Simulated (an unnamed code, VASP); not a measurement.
# One calculation of AlGaN2, two programs

```xyz
4
Lattice="3.1566 0.0000 0.0000 0.0000 3.1566 0.0000 0.0000 0.0000 4.4238" Properties=species:S:1:pos:R:3 pbc="T T T"
Al    1.5783    1.5783    2.2119
Ga    0.0000    0.0000    0.0000
N     1.5783    0.0000    3.2660
N     0.0000    1.5783    1.1579
```

Change from the starting cell: strain +0.0050 x Voigt [1, 1, 0, 0, 0, 0], atoms carried along.

Alike in both runs: task single point; functional r2SCAN; k mesh 8 × 8 × 6; occupations gaussian, width 0.05 eV; no spin polarisation.

|  | VASP | unnamed code |
| --- | --- | --- |
| version | VASP 6.6.1 | unnamed code |
| potentials or method | VASP PAW PBE potentials, release 64 (Al, Ga_d, N_h) | scalar-relativistic, plane waves, PAW |
| plane-wave cutoff (eV) | 1460 | 500 |
| valence electrons in the cell | 26 | 26 |

|  | VASP | unnamed code | unnamed code less VASP |
| --- | --- | --- | --- |
| gap on the k mesh at the Fermi level (eV) | 3.29 | 3.28 | -0.007 |
| least direct gap on the mesh (eV) | 3.29 | 3.28 | -0.007 |
| pressure (GPa) | -2.1 | -2.4 | -0.23 |
| traceless stress, the component that is largest in VASP (GPa) | 0.50 | 0.47 | -0.031 |
| rms of the force components (eV/Å) | 0.002 | 0.034 | +0.0323 |

VASP's potentials were made for PBE, not for r2SCAN. Atom by atom the forces differ by 0.036 eV/Å (rms over components).

Time and hardware:

|  | VASP | unnamed code |
| --- | --- | --- |
| wall time | not given | 5.1 s |
| run on | 1 core | 1 thread |
| processor | AMD EPYC 9R45 (Zen 5) | Intel Xeon 6975P-C (Granite Rapids) |
| launch command | `mpirun -np 1 vasp_std > vasp.out` | `dft run input.yaml --threads 1 --pin off --max-ram 2560MiB --backend cpu --events-out ev --progress --plain --runs-dir out` |

Each run was timed once on a shared host, so it is rough. A run may also have computed things that aren't shown. The unnamed code was a development build.
